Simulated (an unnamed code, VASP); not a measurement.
## Si in VASP and in the unnamed code

```xyz
1
Lattice="-1.4398 1.7350 2.3715 1.4398 -1.7350 2.3715 1.4398 1.7350 -2.3715" Properties=species:S:1:pos:R:3 pbc="T T T"
Si    0.0000    0.0000    0.0000
```

Alike in both runs: task relaxation of cell and atoms; functional PBE; k mesh 8 × 8 × 8; occupations gaussian, width 0.1 eV; no spin polarisation.

|  | VASP | unnamed code |
| --- | --- | --- |
| version | VASP 6.6.1 | unnamed code |
| potentials or method | VASP PAW PBE potentials, release 64 (Si) | scalar-relativistic, plane waves, PAW |
| plane-wave cutoff (eV) | 600 | 420 |
| valence electrons in the cell | 4 | 4 |

```csv
,VASP,unnamed code,unnamed code less VASP
"gap on the k mesh at the Fermi level, each at its own relaxed structure (eV)",none,none,-
relaxed volume (Å³/atom),14.54,14.52,-0.018
relaxed length of the cell vector where the two differ most in proportion (Å),2.725,2.724,-0.0011
```

A gap of «none» marks a metal or a gap that the smearing closes.

Noted on VASP's run: the volume moved by over 15 %.

Run times:

|  | VASP | unnamed code |
| --- | --- | --- |
| wall time | not given | 22 s |
| run on | 1 core | 1 thread |
| processor | Intel Xeon Platinum 8488C (Sapphire Rapids) | Intel Xeon at 2.5 GHz (Skylake/Cascade Lake) |
| launch command | `mpirun -np 1 vasp_std > vasp.out` | `dft run input.yaml --threads 1 --pin off --max-ram 2560MiB --backend cpu --events-out ev --progress --plain --runs-dir out` |

Each run was timed once on a shared host, so it is rough. The unnamed code's time covers its whole relaxation, of 9 steps. The unnamed code was a development build.
